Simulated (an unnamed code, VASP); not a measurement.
**One calculation of CrSeS, two programs**

```
Cr S Se
1.0
     3.15467    0.00000    0.00000
    -1.57734    2.73203    0.00000
     0.00000    0.00000   29.80980
Cr S Se
1 1 1
Direct
  0.00000 0.00000 0.30461
  0.33333 0.66667 0.35084
  0.66667 0.33333 0.25029
```

Alike in both runs: task single point; functional LDA; k mesh 12 × 12 × 1; occupations fermi-dirac, width 0.02 eV; no spin polarisation.

|  | VASP | unnamed code |
| --- | --- | --- |
| version | VASP 6.6.1 | unnamed code |
| potentials or method | VASP PAW LDA potentials, release 64 (Cr_pv, S, Se) | plane waves, PAW |
| plane-wave cutoff (eV) | 520 | 420 |
| valence electrons in the cell | 24 | 36 |

```csv
,VASP,unnamed code,unnamed code less VASP
rms of the force components (eV/Å),0.183,0.187,+0.0040
```

LDA's correlation is that of Perdew and Zunger in VASP and of Perdew and Wang (1992) in the unnamed code. Atom by atom the forces differ by 0.012 eV/Å (rms over components). VASP's potentials hold 24 valence electrons a cell and the unnamed code's 36, so a difference there can come from the potentials and not from the codes. The unnamed code's warnings: xc potential rough in thin density.

Time and hardware:

|  | VASP | unnamed code |
| --- | --- | --- |
| wall time | not given | 4.3 s |
| run on | 1 core | 4 threads |
| processor | Intel Xeon Platinum 8488C (Sapphire Rapids) | Intel Xeon Platinum 8259CL (Skylake/Cascade Lake) |
| launch command | `mpirun -np 1 vasp_std > vasp.out` | `dft run input.yaml --threads 4 --pin off --max-ram 5529MiB --backend cpu --events-out ev --progress --plain --runs-dir out` |

Each time is that of a single run on a host shared with other jobs, which can slow it. A time includes anything else that the run computed. The unnamed code was a development build. These times show the scale of the cost.
